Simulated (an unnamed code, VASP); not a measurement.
**B3As: VASP beside the unnamed code**

Contents of INCAR:

```
ALGO = Normal
EDIFF = 1E-7
EDIFFG = -0.04
ENCUT = 600
GGA = PE
IBRION = 2
ISIF = 3
ISMEAR = 0
LASPH = True
LCHARG = False
LREAL = False
LWAVE = False
NELM = 100
NSW = 90
PREC = Accurate
SIGMA = 0.1
```

KPOINTS

```
k-points
0
Gamma
  4 4 4
```

The input POSCAR:

```
B3As
1.0
    3.7651446100      0.0000000000      0.0000000000
    0.0000000000      3.7651446100      0.0000000000
    0.0000000000      0.0000000000      3.7651446100
B As
3 1
Direct
    0.5000000000      0.0000000000      0.0000000000
    0.0000000000      0.5000000000      0.0000000000
    0.0000000000      0.0000000000      0.5000000000
    0.0000000000      0.0000000000      0.0000000000
```

Input for the unnamed code:

```yaml
crystal:
  lattice:
    - [3.76514461, 0.0, 0.0]
    - [0.0, 3.76514461, 0.0]
    - [0.0, 0.0, 3.76514461]
  atoms:
    - { symbol: B, position: [0.5, 0.0, 0.0] }
    - { symbol: B, position: [0.0, 0.5, 0.0] }
    - { symbol: B, position: [0.0, 0.0, 0.5] }
    - { symbol: As, position: [0.0, 0.0, 0.0] }
basis:
  ecutwfc: 420
kpoints:
  mp_grid: { grid: [4, 4, 4] }
hamiltonian:
  xc: pbe
scf:
  occupations: { method: gaussian, width: 0.1 }
  lower_state_search: "off"
output:
  forces: true
  stress: true
  eigenvalues: true
relax:
  adjacent_minimum: "off"
  f_tol: 0.04
  max_steps: 70
  cell: { stress_tol: 0.4 }
```

Change from the starting cell: species swapped into the Cu3N type (Pm-3m, No. 221).

Alike in both runs: task relaxation of cell and atoms; functional PBE; k mesh 4 × 4 × 4; occupations gaussian, width 0.1 eV; no spin polarisation.

```csv
,VASP,unnamed code
version,VASP 6.6.1,unnamed code
potentials or method,"VASP PAW PBE potentials, release 64 (B, As), cutoff 600 eV","scalar-relativistic, plane waves, PAW"
valence electrons in the cell,14,24
```

The unnamed code gave:

```
gap on the k mesh at the Fermi level, each at its own relaxed structure (eV) : none
relaxed volume (Å³/atom)                                                     : 17.75
relaxed cell length with the largest relative difference (Å)                 : 4.141
```

Question: Estimate VASP's values.

Answer: gap on the k mesh at the Fermi level, each at its own relaxed structure (eV): none; relaxed volume (Å³/atom): 17.89; relaxed cell length with the largest relative difference (Å): 4.151.

A gap of «none» marks a metal or a gap that the smearing closes. VASP's potentials hold 14 valence electrons a cell and the unnamed code's 24, so a difference there can come from the potentials and not from the codes.

The k mesh is coarse, so the values compare programs but aren't converged. Noted on VASP's run: the volume moved by over 15 %.

Run times:

|  | VASP | unnamed code |
| --- | --- | --- |
| wall time | not given | 18 s |
| run on | 1 core | 1 thread |
| processor | Intel Xeon Platinum 8488C (Sapphire Rapids) | Intel Xeon at 2.5 GHz (Skylake/Cascade Lake) |
| launch command | `mpirun -np 1 vasp_std > vasp.out` | `dft run input.yaml --threads 1 --pin off --max-ram 2560MiB --backend cpu --events-out ev --progress --plain --runs-dir out` |

Each run was timed once on a shared host, so it is rough. The unnamed code's time covers its whole relaxation, of 8 steps. The unnamed code was a development build.
